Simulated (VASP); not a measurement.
# MnO (P-6m2) in VASP: further runs

MnO is run at these levels: PBE-based screened hybrid with 25 % exact exchange, PBEsol-based screened hybrid with 25 % exact exchange; tasks: relaxation of cell and atoms.

All numbers are computed with VASP 6.6.1; they aren't measurements. Logs are shortened: lines on timing, memory, paths and dates and some standing lists are left out, and cuts for length are marked.

### 1 The cell of the first run

Symmetry: P-6m2, No. 187, hexagonal system. The conventional cell has a = 2.969 Å, b = 2.969 Å, c = 2.898 Å, α = 90.00°, β = 90.00°, γ = 120.00°. Within 3.0 Å of Mn (site symmetry -6m2) lie 6 O at 2.24 Å and 8 Mn at 2.90 to 2.97 Å. Within 3.0 Å of O (site symmetry -6m2) lie 6 Mn at 2.24 Å and 8 O at 2.90 to 2.97 Å.

### 2 Relaxation of cell and atoms, PBE-based screened hybrid with 25 % exact exchange, collinear spin, ferromagnetic start

POSCAR reads:

```
MnO
1.0
    2.9694859100      0.0000000000      0.0000000000
   -1.4847429600      2.5716502300      0.0000000000
    0.0000000000      0.0000000000      2.8980711300
Mn O
1 1
Direct
    0.0000000000      0.0000000000      0.0000000000
    0.6666666667      0.3333333333      0.5000000000
```

INCAR.step1 reads:

```
SYSTEM = MnO
  ALGO = Normal
  EDIFF = 1E-5
  ENCUT = 600
  GGA = PE
  ISMEAR = -1
  ISPIN = 2
  KPAR = 2
  LASPH = .TRUE.
  LCHARG = .FALSE.
  LMAXMIX = 4
  LORBIT = 11
  LREAL = .FALSE.
  LWAVE = .TRUE.
  MAGMOM = 4 0
  NBANDS = 20
  NELM = 150
  PREC = Accurate
  SIGMA = 0.05
```

INCAR.step2 reads:

```
SYSTEM = MnO
  AEXX = 0.25
  ALGO = Normal
  EDIFF = 1E-7
  EDIFFG = -0.01
  ENCUT = 600
  GGA = PE
  HFSCREEN = 0.3
  IBRION = 2
  ISIF = 3
  ISMEAR = -1
  ISPIN = 2
  ISTART = 1
  KPAR = 2
  LASPH = .TRUE.
  LCHARG = .FALSE.
  LHFCALC = .TRUE.
  LMAXMIX = 4
  LORBIT = 11
  LREAL = .FALSE.
  LWAVE = .FALSE.
  MAGMOM = 4 0
  NELM = 150
  NSW = 60
  PREC = Accurate
  PRECFOCK = Normal
  SIGMA = 0.05
```

KPOINTS reads:

```
k-points
0
G
  5 5 5
  0 0 0
```

Potentials or basis: VASP PAW PBE potentials, release 64 (Mn_pv, O).

Command:

```
$ cat potpaw_PBE.64/Mn_pv/POTCAR potpaw_PBE.64/O/POTCAR > POTCAR
$ cp INCAR.step1 INCAR
$ mpirun -np 2 vasp_std > vasp.out
$ cp INCAR.step2 INCAR
$ mpirun -np 2 vasp_std > vasp.out
```

OUTCAR:

```text
SYSTEM = MnO
   AEXX = 0.25
   EDIFF = 1E-7
   EDIFFG = -0.01
   ENCUT = 600
   GGA = PE
   HFSCREEN = 0.3
   IBRION = 2
   ISIF = 3
   ISMEAR = -1
   ISPIN = 2
   ISTART = 1
   LASPH = .TRUE.
   LHFCALC = .TRUE.
   LORBIT = 11
   LREAL = .FALSE.
   NELM = 150
   NSW = 60
   PREC = Accurate
   PRECFOCK = Normal

 ion  position               nearest neighbor table
   1  0.000  0.000  0.000-   2 2.24   2 2.24   2 2.24   2 2.24   2 2.24   2 2.24
   2  0.667  0.333  0.500-   1 2.24   1 2.24   1 2.24   1 2.24   1 2.24   1 2.24

  LATTYP: Found a hexagonal cell.
 ALAT       =     2.9694859100
 C/A-ratio  =     0.9759504567

  Lattice vectors:

 A1 = (   2.9694859100,   0.0000000000,   0.0000000000)
 A2 = (  -1.4847429600,   2.5716502300,   0.0000000000)
 A3 = (   0.0000000000,   0.0000000000,   2.8980711300)

Analysis of symmetry for initial positions (statically):
=====================================================================
 Subroutine PRICEL returns:
 Original cell was already a primitive cell.

 Routine SETGRP: Setting up the symmetry group for a
 hexagonal supercell.

 Subroutine GETGRP returns: Found 12 space group operations
 (whereof 12 operations were pure point group operations)
 out of a pool of 24 trial point group operations.

The static configuration has the point symmetry D_3h.

Analysis of symmetry for dynamics (positions and initial velocities):
=====================================================================
 Subroutine PRICEL returns:
 Original cell was already a primitive cell.

 Routine SETGRP: Setting up the symmetry group for a
 hexagonal supercell.

 Subroutine GETGRP returns: Found 12 space group operations
 (whereof 12 operations were pure point group operations)
 out of a pool of 24 trial point group operations.

The dynamic configuration has the point symmetry D_3h.

Analysis of structural, dynamic, and magnetic symmetry:
=====================================================================
 Subroutine PRICEL returns:
 Original cell was already a primitive cell.

 Routine SETGRP: Setting up the symmetry group for a
 hexagonal supercell.

 Subroutine GETGRP returns: Found 12 space group operations
 (whereof 12 operations were pure point group operations)
 out of a pool of 24 trial point group operations.

The overall configuration has the point symmetry D_3h.

 Subroutine INISYM returns: Found 12 space group operations
 (whereof 12 operations are pure point group operations),
 and found     1 'primitive' translations

----------------------------------------------------------------------------------------

                                     Primitive cell

  volume of cell :      22.1311

  direct lattice vectors                    reciprocal lattice vectors
     2.969485910  0.000000000  0.000000000     0.336758628  0.194427685  0.000000000
    -1.484742960  2.571650230  0.000000000     0.000000000  0.388855369  0.000000000
     0.000000000  0.000000000  2.898071130     0.000000000  0.000000000  0.345057093

  length of vectors
     2.969485910  2.969485909  2.898071130     0.388855369  0.388855369  0.345057093

  position of ions in fractional coordinates (direct lattice)
     0.000000000  0.000000000  0.000000000
     0.666666667  0.333333333  0.500000000

  ion indices of the primitive-cell ions
   primitive index   ion index
                 1           1
                 2           2

----------------------------------------------------------------------------------------

 KPOINTS: k-points

Automatic generation of k-mesh.
 Grid dimensions read from file:
 generate k-points for:    5    5    5

 Generating k-lattice:

  Cartesian coordinates                     Fractional coordinates (reciprocal lattice)
     0.067351726  0.038885537  0.000000000     0.200000000  0.000000000  0.000000000
     0.000000000  0.077771074  0.000000000     0.000000000  0.200000000  0.000000000
     0.000000000  0.000000000  0.069011419     0.000000000  0.000000000  0.200000000

  Length of vectors
     0.077771074  0.077771074  0.069011419

  Shift w.r.t. Gamma in fractional coordinates (k-lattice)
     0.000000000  0.000000000  0.000000000

 Subroutine IBZKPT returns following result:
 ===========================================

 Found     15 irreducible k-points:

 Following reciprocal coordinates:
            Coordinates               Weight
  0.000000  0.000000  0.000000      1.000000
  0.200000  0.000000  0.000000      6.000000
  0.400000  0.000000  0.000000      6.000000
  0.200000  0.200000  0.000000      6.000000
  0.400000  0.200000  0.000000      6.000000
  0.000000  0.000000  0.200000      2.000000
  0.200000  0.000000  0.200000     12.000000
  0.400000  0.000000  0.200000     12.000000
  0.200000  0.200000  0.200000     12.000000
  0.400000  0.200000  0.200000     12.000000
  0.000000  0.000000  0.400000      2.000000
  0.200000  0.000000  0.400000     12.000000
  0.400000  0.000000  0.400000     12.000000
  0.200000  0.200000  0.400000     12.000000
  0.400000  0.200000  0.400000     12.000000
   k-points           NKPTS =     15   k-points in BZ     NKDIM =    125   number of bands    NBANDS=     15
   number of dos      NEDOS =    301   number of ions     NIONS =      2
   total plane-waves  NPLWV =  13824
   dimension x,y,z NGX =    24 NGY =   24 NGZ =   24
   dimension x,y,z NGXF=    48 NGYF=   48 NGZF=   48
   ions per type =               1   1
   NGX,Y,Z   is equivalent  to a cutoff of  13.44, 13.44, 13.77 a.u.
   NGXF,Y,Z  is equivalent  to a cutoff of  26.87, 26.87, 27.53 a.u.
 SYSTEM =  MnO
   PREC   = accura    normal or accurate (medium, high low for compatibility)
   ISTART =      1    job   : 0-new  1-cont  2-samecut
   ICHARG =      0    charge: 1-file 2-atom 10-const
   ISPIN  =      2    spin polarized calculation?
   LNONCOLLINEAR =      F non collinear calculations
   LSORBIT =      F    spin-orbit coupling
   LASPH  =      T    aspherical Exc in radial PAW
   ENCUT  =  600.0 eV  44.10 Ry    6.64 a.u.   5.93  5.93  5.79*2*pi/ulx,y,z
   NELM   =    150;   NELMIN=  2; NELMDL=  0     # of ELM steps
   EDIFF  = 0.1E-06   stopping-criterion for ELM
   LREAL  =      F    real-space projection
   EDIFFG = -.1E-01   stopping-criterion for IOM
   NSW    =     60    number of steps for IOM
   IBRION =      2    ionic relax: 0-MD 1-quasi-New 2-CG
   NFREE  =      1    steps in history (QN), initial steepest desc. (CG)
   ISIF   =      3    stress and relaxation
   ISYM   =      3    0-nonsym 1-usesym 2-fastsym
   POTIM  = 0.5000    time-step for ionic-motion
   TEBEG  =    0.0;   TEEND  =   0.0 temperature during run
   PSTRESS=    0.0 pullay stress
   NELECT =      19.0000    total number of electrons
   NUPDOWN=      -1.0000    fix difference up-down
   EMIN   =  10.00;   EMAX   =-10.00  energy-range for DOS
   EFERMI =   0.00;   METHOD = LEGACY
   ISMEAR =    -1;   SIGMA  =   0.05  broadening in eV -4-tet -1-fermi 0-gaus
   EFERMI_NEDOS =   21; number of points for ismear=-14 and -15
   IALGO  =     38    algorithm
   IMIX   =      1    mixing-type and parameters
     AMIX     =   0.40;   BMIX     =  1.00
     AMIX_MAG =   1.60;   BMIX_MAG =  1.00
  volume/ion in A,a.u.               =      11.07        74.67
  Fermi-wavevector in a.u.,A,eV,Ry     =   1.555937  2.940294 32.938881  2.420939
  Thomas-Fermi vector in A             =   2.659805
   LORBIT       =     11    0 simple, 1 ext, 2 COOP (PROOUT), +10 PAW based schemes
   GGA     = PE    functional components
   LHFCALC =     T    Hartree Fock is set to
   PRECFOCK=normal    Normal, Fast or Accurate (Low or Medium for compatibility)
   ENCUT4O =  -1.0   cutoff for four orbital integrals eV
   NKREDX  =     1    reduce k-point grid by
   NKREDY  =     1    reduce k-point grid by
   NKREDZ  =     1    reduce k-point grid by
   AEXX    =    0.2500 exact exchange contribution
   HFSCREEN=    0.3000 screening length (either q_TF or 0.3 A-1)
   HFSCREENC=   0.3000 screening length for correlation (either q_TF or 0.3 A-1)
   ENCUTFOCK=  -1.0 apply spherical cutoff to Coloumb kernel
   IVDW    =     0    specifies the selected vdW correction
   LEPSILON=     F    determine dielectric tensor
   LRPA    =     F    only Hartree local field effects (RPA)
 conjugate gradient relaxation of ions
 spin polarized calculation
  energy-cutoff  :      600.00
  volume of cell :       22.13
 maximum number of plane-waves:       748
 NGX is ok and might be reduce to    24

--------------------------------------- Ionic step        1  -------------------------------------------

 number of electron      18.9999986 magnetization       4.9995324

 Free energy of the ion-electron system (eV)
  ---------------------------------------------------
  ext. energy  EPLUGINS =         0.00000000
  ---------------------------------------------------
  free energy    TOTEN  =       -22.54240281 eV

  energy without entropy =      -22.54240211  energy(sigma->0) =      -22.54240246

------------------------ aborting loop because EDIFF is reached ----------------------------------------

  FORCE on cell =-STRESS in cart. coord.  units (eV):
  Direction    XX          YY          ZZ          XY          YZ          ZX
  --------------------------------------------------------------------------------------
  -------------------------------------------------------------------------------------
  Total        1.0084755      1.0084755     -2.0579422     -0.0000000     -0.0000000     -0.0000000
  in kB       73.0085469     73.0085467   -148.9846601     -0.0000001     -0.0000000     -0.0000000
  external PRESSURE =      -0.9891888 kB  Pullay stress =       0.0000000 kB
[... 129 lines left out ...]
  energy  without entropy=      -22.6037843927  energy(sigma->0) =      -22.60378530

--------------------------------------- Ionic step        5  -------------------------------------------

 number of electron      19.0000010 magnetization       5.0000003

 Free energy of the ion-electron system (eV)
  ---------------------------------------------------
  ext. energy  EPLUGINS =         0.00000000
  ---------------------------------------------------
  free energy    TOTEN  =       -22.60413373 eV

  energy without entropy =      -22.60413210  energy(sigma->0) =      -22.60413291

 E-fermi :   6.2116     XC(G=0):  -9.7268

 val. band max:        5.6708118232   @ k =   0.4000   0.2000   0.0000
 cond. band min:       6.6419559881   @ k =   0.0000   0.0000   0.0000
 fundamental gap:      0.9711441648
 Fermi energy:         6.2116294010

 spin component 1

 k-point     1 :       0.0000    0.0000    0.0000
  band No.  band energies     occupation
      1     -47.8084      1.00000
      2     -47.8084      1.00000
      3     -47.7064      1.00000
      4     -15.0835      1.00000
      5       0.5112      1.00000
      6       0.5112      1.00000
      7       0.9218      1.00000
      8       2.8937      1.00000
      9       2.8937      1.00000
     10       2.9628      1.00000
     11       4.8642      1.00000
     12       4.8642      1.00000
     13       6.6420      0.00018
     14      21.1781      0.00000
     15      21.4713      0.00000
[... 235 lines left out ...]
 k-point    15 :       0.4000    0.2000    0.4000
  band No.  band energies     occupation
      1     -47.8612      1.00000
      2     -47.8318      1.00000
      3     -47.8081      1.00000
      4     -13.7342      1.00000
      5      -1.1749      1.00000
      6      -0.8117      1.00000
      7       0.6759      1.00000
      8       2.1642      1.00000
      9       3.0286      1.00000
     10       3.4289      1.00000
     11       4.1179      1.00000
     12       5.5818      1.00000
     13      12.2583      0.00000
     14      15.5760      0.00000
     15      18.2961      0.00000
 Fermi energy:         6.2116294010

 spin component 2

 k-point     1 :       0.0000    0.0000    0.0000
  band No.  band energies     occupation
      1     -41.0699      1.00000
      2     -41.0699      1.00000
      3     -40.9335      1.00000
      4     -14.5204      1.00000
      5       2.9202      1.00000
      6       2.9202      1.00000
      7       3.5379      1.00000
      8       7.7807      0.00000
      9       8.7684      0.00000
     10      11.3280      0.00000
     11      11.3280      0.00000
     12      11.5504      0.00000
     13      11.5504      0.00000
     14      22.4572      0.00000
     15      22.9395      0.00000
[... 279 lines left out ...]
  FREE ENERGIE OF THE ION-ELECTRON SYSTEM (eV)
  ---------------------------------------------------
  free  energy   TOTEN  =       -22.6041337255 eV

  energy  without entropy=      -22.6041321023  energy(sigma->0) =      -22.60413291

 reached required accuracy - stopping structural energy minimisation

 total charge

# of ion       s       p       d       tot
------------------------------------------
    1        0.202   6.182   4.933  11.317
    2        1.555   3.469   0.000   5.025
--------------------------------------------------
tot          1.757   9.651   4.933  16.341

 magnetization (x)

# of ion       s       p       d       tot
------------------------------------------
    1        0.024   0.030   4.510   4.564
    2        0.023   0.169   0.000   0.192
--------------------------------------------------
tot          0.047   0.199   4.510   4.756
```

Wall time 56 min (2 MPI ranks of Intel Xeon Platinum 8488C (Sapphire Rapids), shared host); peak memory 0.24 GiB.

What came out:

* Free energy: -22.6041 eV
* Relaxed volume: 11.17 Å³/atom
* Relaxed cell: a = 3.039 Å, b = 3.039 Å, c = 2.792 Å, α = 90.00°, β = 90.00°, γ = 120.00°
* Space group after relaxing (to 0.1 Å): P-6m2 (No. 187)
* Energy gained by relaxing: 30.9 meV/atom
* Ionic steps: 5
* Pressure after relaxing: 0.0 GPa
* Band gap on the k mesh: 0.97 eV (least direct gap 1.78 eV)
* Net moment: 5.00 μB per cell
* Site moments: Mn +4.56; O +0.19 μB
* Valence electrons inside the program's atomic spheres: Mn 11.32; O 5.03

Step by step:
```tsv
step	energy change (eV)	largest force (eV/Å)	pressure (GPa)	volume (Å³)
1	0.0000	0.0000	-0.10	22.13
2	-0.0556	0.0000	2.44	22.07
3	-0.0603	0.0000	1.80	22.09
4	-0.0614	0.0000	-0.87	22.47
5	-0.0617	0.0000	0.00	22.34
```

Final structure:
```
Mn O
1.0
     3.03949    0.00000    0.00000
    -1.51974    2.63227    0.00000
     0.00000    0.00000    2.79246
Mn O
1 1
Direct
  0.00000 0.00000 0.00000
  0.66667 0.33333 0.50000
```

Levels at points of the mesh, in eV from the valence-band top:
Spin up:
```tsv
k point	band 9	band 10	band 11	band 12	band 13	band 14	band 15
(0.00, 0.00, 0.00)	-2.78	-2.71	-0.81	-0.81	0.97	15.51	15.80
```
Spin down:
```tsv
k point	band 5	band 6	band 7	band 8	band 9	band 10
(0.00, 0.00, 0.00)	-2.75	-2.75	-2.13	2.11	3.10	5.66
```

Caveat: the k points lie up to 0.48 Å⁻¹ apart in the final cell; the PAW data sets were made with another functional, which shifts forces and pressure a little; a cell with one magnetic atom can't hold antiferromagnetic order, which such compounds often take. A k mesh can miss the band edges.

### 3 Relaxation of cell and atoms, PBEsol-based screened hybrid with 25 % exact exchange, collinear spin, ferromagnetic start

POSCAR is that of step 2.

INCAR.step1 reads:

```
  PREC = Accurate
  ENCUT = 600
  EDIFF = 1E-5
  ISMEAR = -1
  SIGMA = 0.05
  LREAL = F
  LASPH = T
  NELM = 150
  ALGO = Normal
  LWAVE = T
  LCHARG = F
  ISPIN = 2
  MAGMOM = 4 0
  LORBIT = 11
  LMAXMIX = 4
  GGA = PE
  NBANDS = 20
  KPAR = 2
```

INCAR.step2 reads:

```
  PREC = Accurate
  ENCUT = 600
  EDIFF = 1E-6
  ISMEAR = -1
  SIGMA = 0.05
  LREAL = F
  LASPH = T
  NELM = 150
  ALGO = Normal
  ISIF = 3
  LWAVE = F
  LCHARG = F
  ISPIN = 2
  MAGMOM = 4 0
  LORBIT = 11
  LMAXMIX = 4
  GGA = PS
  LHFCALC = T
  AEXX = 0.25
  HFSCREEN = 0.207
  PRECFOCK = Normal
  IBRION = 2
  NSW = 60
  EDIFFG = -0.01
  ISTART = 1
  KPAR = 2
```

KPOINTS reads:

```
Automatic mesh
0
Gamma
  5 5 5
```

Potentials or basis: VASP PAW PBE potentials, release 64 (Mn_pv, O).

Command:

```
$ cat potpaw_PBE.64/Mn_pv/POTCAR potpaw_PBE.64/O/POTCAR > POTCAR
$ cp INCAR.step1 INCAR
$ mpirun -np 2 vasp_std > vasp.out
$ cp INCAR.step2 INCAR
$ mpirun -np 2 vasp_std > vasp.out
```

Wall time 51 min (2 MPI ranks of Intel Xeon Platinum 8488C (Sapphire Rapids), shared host); peak memory 0.25 GiB.

It converged, with:

```
Free energy                                           : -23.8517 eV
Relaxed volume                                        : 10.85 Å³/atom
Relaxed cell                                          : a = 3.008 Å, b = 3.008 Å, c = 2.769 Å, α = 90.00°, β = 90.00°, γ = 120.00°
Space group after relaxing (to 0.1 Å)                 : P-6m2 (No. 187)
Energy gained by relaxing                             : 34.5 meV/atom
Ionic steps                                           : 5
Pressure after relaxing                               : 0.0 GPa
Band gap on the k mesh                                : 1.20 eV (least direct gap 2.05 eV)
Net moment                                            : 5.00 μB per cell
Site moments                                          : Mn +4.55; O +0.20 μB
Valence electrons inside the program's atomic spheres : Mn 11.35; O 5.02
```

Step by step:
| step | energy change (eV) | largest force (eV/Å) | pressure (GPa) | volume (Å³) |
| --- | --- | --- | --- | --- |
| 1 | 0.0000 | 0.0000 | -4.80 | 22.13 |
| 2 | -0.0487 | 0.0000 | 6.25 | 21.04 |
| 3 | -0.0666 | 0.0000 | 2.09 | 21.41 |
| 4 | -0.0689 | 0.0000 | -0.65 | 21.78 |
| 5 | -0.0691 | 0.0000 | -0.04 | 21.70 |

Final structure:
```xyz
2
Lattice="3.0082 0.0000 0.0000 -1.5041 2.6052 0.0000 0.0000 0.0000 2.7688" Properties=species:S:1:pos:R:3 pbc="T T T"
Mn    0.0000    0.0000    0.0000
O     1.5041    0.8684    1.3844
```

Levels at points of the mesh, in eV from the valence-band top:
Spin up:
```csv
k point,band 10,band 11,band 12,band 13,band 14,band 15
"(0.00, 0.00, 0.00)",-2.81,-0.85,-0.85,1.20,15.71,16.16
```
Spin down:
| k point | band 5 | band 6 | band 7 | band 8 | band 9 | band 10 |
| --- | --- | --- | --- | --- | --- | --- |
| (0.00, 0.00, 0.00) | -2.94 | -2.94 | -2.29 | 2.20 | 3.29 | 5.90 |

Caveat: the k points lie up to 0.48 Å⁻¹ apart in the final cell; the PAW data sets were made with another functional, which shifts forces and pressure a little; a cell with one magnetic atom can't hold antiferromagnetic order, which such compounds often take. A k mesh can miss the band edges.
